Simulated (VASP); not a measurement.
# MnO (Fm-3m) in VASP: relaxation of cell and atoms with PBE

Aim: the relaxation of cell and atoms of MnO with PBE.

All numbers are computed with VASP 6.6.1; they aren't measurements. Logs are shortened: lines on timing, memory, paths and dates and some standing lists are left out, and cuts for length are marked.

## (1) The cell of the first run

Symmetry: Fm-3m, No. 225, cubic system. Conventional cell: a = 4.448 Å, b = 4.448 Å, c = 4.448 Å, α = 90.00°, β = 90.00°, γ = 90.00°. Within 2.9 Å of Mn (site symmetry m-3m) lie 6 O at 2.22 Å. O (site symmetry m-3m) has 6 Mn at 2.22 Å within 2.9 Å.

## (2) Relaxation of cell and atoms, PBE, collinear spin, ferromagnetic start

File INCAR:

```
ALGO     = Normal         # electronic algorithm
EDIFF    = 1E-7           # SCF threshold, eV
EDIFFG   = -0.01          # ionic threshold
ENCUT    = 600            # plane-wave cutoff, eV
GGA      = PE             # functional
GGA_COMPAT= F            
IBRION   = 2              # ionic algorithm
ISIF     = 3              # what is computed and relaxed
ISMEAR   = 0              # smearing method
ISPIN    = 2              # spin polarisation
LASPH    = T              # aspherical terms in the spheres
LCHARG   = F              # write CHGCAR
LMAXMIX  = 4              # l up to which the mixer works
LORBIT   = 11             # projections on sites
LREAL    = F              # projectors in reciprocal space
LWAVE    = F              # write WAVECAR
MAGMOM   = 4.47 0.26      # initial moments
NELM     = 200            # most SCF steps
NELMIN   = 4            
NSW      = 100            # ionic steps
PREC     = Accurate       # precision mode
SIGMA    = 0.1            # smearing width, eV
```

File KPOINTS:

```
k-points
0
Gamma
  22 22 22
```

File POSCAR:

```
MnO
1.0
    0.0000000000      2.2239077028      2.2239077028
    2.2239077028      0.0000000000      2.2239077028
    2.2239077028      2.2239077028      0.0000000000
Mn O
1 1
Direct
    0.0000000000      0.0000000000      0.0000000000
    0.5000000000      0.5000000000      0.5000000000
```

Potentials or basis: VASP PAW PBE potentials, release 64 (Mn_pv, O).

Command:

```console
$ cat potpaw_PBE.64/Mn_pv/POTCAR potpaw_PBE.64/O/POTCAR > POTCAR
$ mpirun -np 1 vasp_std > vasp.out
```

OUTCAR:

```text
EDIFF = 1E-7
   EDIFFG = -0.01
   ENCUT = 600
   GGA = PE
   IBRION = 2
   ISIF = 3
   ISMEAR = 0
   ISPIN = 2
   LASPH = T
   LORBIT = 11
   LREAL = F
   NELM = 200
   NELMIN = 4
   NSW = 100
   PREC = Accurate

 ion  position               nearest neighbor table
   1  0.000  0.000  0.000-   2 2.22   2 2.22   2 2.22   2 2.22   2 2.22   2 2.22
   2  0.500  0.500  0.500-   1 2.22   1 2.22   1 2.22   1 2.22   1 2.22   1 2.22

  LATTYP: Found a face centered cubic cell.
 ALAT       =     4.4478154056

  Lattice vectors:

 A1 = (   0.0000000000,   2.2239077028,   2.2239077028)
 A2 = (   2.2239077028,   0.0000000000,   2.2239077028)
 A3 = (   2.2239077028,   2.2239077028,   0.0000000000)

Analysis of symmetry for initial positions (statically):
=====================================================================
 Subroutine PRICEL returns:
 Original cell was already a primitive cell.

 Routine SETGRP: Setting up the symmetry group for a
 face centered cubic supercell.

 Subroutine GETGRP returns: Found 48 space group operations
 (whereof 48 operations were pure point group operations)
 out of a pool of 48 trial point group operations.

The static configuration has the point symmetry O_h .

Analysis of symmetry for dynamics (positions and initial velocities):
=====================================================================
 Subroutine PRICEL returns:
 Original cell was already a primitive cell.

 Routine SETGRP: Setting up the symmetry group for a
 face centered cubic supercell.

 Subroutine GETGRP returns: Found 48 space group operations
 (whereof 48 operations were pure point group operations)
 out of a pool of 48 trial point group operations.

The dynamic configuration has the point symmetry O_h .

Analysis of structural, dynamic, and magnetic symmetry:
=====================================================================
 Subroutine PRICEL returns:
 Original cell was already a primitive cell.

 Routine SETGRP: Setting up the symmetry group for a
 face centered cubic supercell.

 Subroutine GETGRP returns: Found 48 space group operations
 (whereof 48 operations were pure point group operations)
 out of a pool of 48 trial point group operations.

The overall configuration has the point symmetry O_h .

 Subroutine INISYM returns: Found 48 space group operations
 (whereof 48 operations are pure point group operations),
 and found     1 'primitive' translations

----------------------------------------------------------------------------------------

                                     Primitive cell
[... 190 lines left out ...]
 cond. band min:       7.5705417326   @ k =   0.2273   0.2273   0.0000
 fundamental gap:      0.0136446923
 Fermi energy:         7.5705321578

 spin component 1

 k-point     1 :       0.0000    0.0000    0.0000
  band No.  band energies     occupation
      1     -42.8048      1.00000
      2     -42.8048      1.00000
      3     -42.8048      1.00000
      4     -12.7247      1.00000
      5       3.8064      1.00000
      6       3.8064      1.00000
      7       3.8064      1.00000
      8       4.3476      1.00000
      9       4.3476      1.00000
     10       4.3476      1.00000
     11       4.8767      1.00000
     12       4.8767      1.00000
     13       7.0580      1.00000
     14      21.5473      0.00000
[... 403 lines left out ...]
      4     -11.7385      1.00000
      5      -0.6597      1.00000
      6       1.4632      1.00000
      7       1.4655      1.00000
      8       5.2243      1.00000
      9       5.2343      1.00000
     10       5.6630      1.00000
     11       7.6319      0.19284
     12       7.7686      0.00255
     13      11.1780      0.00000
     14      15.3242      0.00000
     15      19.3009      0.00000

 [... further k-points ...]

 spin component 2

 k-point     1 :       0.0000    0.0000    0.0000
  band No.  band energies     occupation
      1     -38.1481      1.00000
      2     -38.1481      1.00000
      3     -38.1481      1.00000
      4     -12.2855      1.00000
      5       4.1902      1.00000
      6       4.1902      1.00000
      7       4.1902      1.00000
      8       8.2987      0.00000
      9       8.2987      0.00000
     10       8.2987      0.00000
     11       8.3673      0.00000
     12       8.9282      0.00000
     13       8.9282      0.00000
     14      22.1957      0.00000
[... 403 lines left out ...]
      4     -11.3342      1.00000
      5       0.2333      1.00000
      6       2.6921      1.00000
      7       2.7079      1.00000
      8       9.4369      0.00000
      9       9.5024      0.00000
     10       9.5120      0.00000
     11      11.0322      0.00000
     12      11.2007      0.00000
     13      12.2903      0.00000
     14      16.9114      0.00000
     15      20.7081      0.00000

 [... further k-points ...]

------------------------ aborting loop because EDIFF is reached ----------------------------------------

  FORCE on cell =-STRESS in cart. coord.  units (eV):
  Direction    XX          YY          ZZ          XY          YZ          ZX
  --------------------------------------------------------------------------------------
  -------------------------------------------------------------------------------------
  Total       -0.0014208     -0.0014208     -0.0014208      0.0000000      0.0000000     -0.0000000
  in kB       -0.1038540     -0.1038540     -0.1038540      0.0000000      0.0000000     -0.0000000
  external PRESSURE =      -0.1038540 kB  Pullay stress =       0.0000000 kB

 VOLUME and BASIS-vectors are now :
 -----------------------------------------------------------------------------
  energy-cutoff  :      600.00
  volume of cell :       21.92
      direct lattice vectors                 reciprocal lattice vectors
     0.000000000  2.221244094  2.221244094    -0.225099079  0.225099079  0.225099079
     2.221244094 -0.000000000  2.221244094     0.225099079 -0.225099079  0.225099079
     2.221244094  2.221244094  0.000000000     0.225099079  0.225099079 -0.225099079

 POSITION                                       TOTAL-FORCE (eV/Angst)
 -----------------------------------------------------------------------------------
      2.22124     -0.00000      2.22124        -0.000000      0.000000      0.000000
      2.22124      2.22124      2.22124         0.000000     -0.000000     -0.000000
 -----------------------------------------------------------------------------------
    total drift:                                0.000000      0.000000      0.000000

  FREE ENERGIE OF THE ION-ELECTRON SYSTEM (eV)
  ---------------------------------------------------
  free  energy   TOTEN  =       -16.4066956192 eV

  energy  without entropy=      -16.4018093333  energy(sigma->0) =      -16.40425248

 reached required accuracy - stopping structural energy minimisation

 total charge

# of ion       s       p       d       tot
------------------------------------------
    1        0.203   6.177   4.977  11.357
    2        1.558   3.417   0.000   4.974
--------------------------------------------------
tot          1.761   9.593   4.977  16.331

 magnetization (x)

# of ion       s       p       d       tot
------------------------------------------
    1        0.034   0.026   4.264   4.324
    2        0.030   0.170   0.000   0.201
--------------------------------------------------
tot          0.065   0.196   4.264   4.524
```

CONTCAR:

```text
MnO
   1.00000000000000
     0.0000000000000000    2.2212440944228842    2.2212440944228842
     2.2212440944228842   -0.0000000000000000    2.2212440944228842
     2.2212440944228842    2.2212440944228842    0.0000000000000000
  Mn              O
     1     1
Direct
     0.0000000000000000    1.0000000000000000    0.0000000000000000
     0.5000000000000000    0.5000000000000000    0.5000000000000000

  0.00000000E+00  0.00000000E+00  0.00000000E+00
  0.00000000E+00  0.00000000E+00  0.00000000E+00
```

It took 14 min on 1 thread of Oxide Virtual Turin-like, shared host; peak memory 0.3 GiB.

What came out:

```
Free energy                                           : -16.4067 eV
Relaxed volume                                        : 10.96 Å³/atom
Relaxed cell                                          : a = 3.141 Å, b = 3.141 Å, c = 3.141 Å, α = 60.00°, β = 60.00°, γ = 60.00°
Space group after relaxing (to 0.1 Å)                 : Fm-3m (No. 225)
Energy gained by relaxing                             : 0.0 meV/atom
Ionic steps                                           : 2
Pressure after relaxing                               : 0.0 GPa
Net moment                                            : 4.76 μB per cell
Site moments                                          : Mn +4.32; O +0.20 μB
Valence electrons inside the program's atomic spheres : Mn 11.36; O 4.97
```

Final structure:
```xyz
2
Lattice="0.0000 2.2212 2.2212 2.2212 0.0000 2.2212 2.2212 2.2212 0.0000" Properties=species:S:1:pos:R:3 pbc="T T T"
Mn    2.2212    0.0000    2.2212
O     2.2212    2.2212    2.2212
```

Caveat: a cell with one magnetic atom can't hold antiferromagnetic order, which such compounds often take; semilocal functionals often make such compounds metallic where correlation or magnetic order opens a gap, which also shifts bond lengths. With open d or f shells a metallic result of PBE can be an artefact of self-interaction; +U or a hybrid may open a gap.
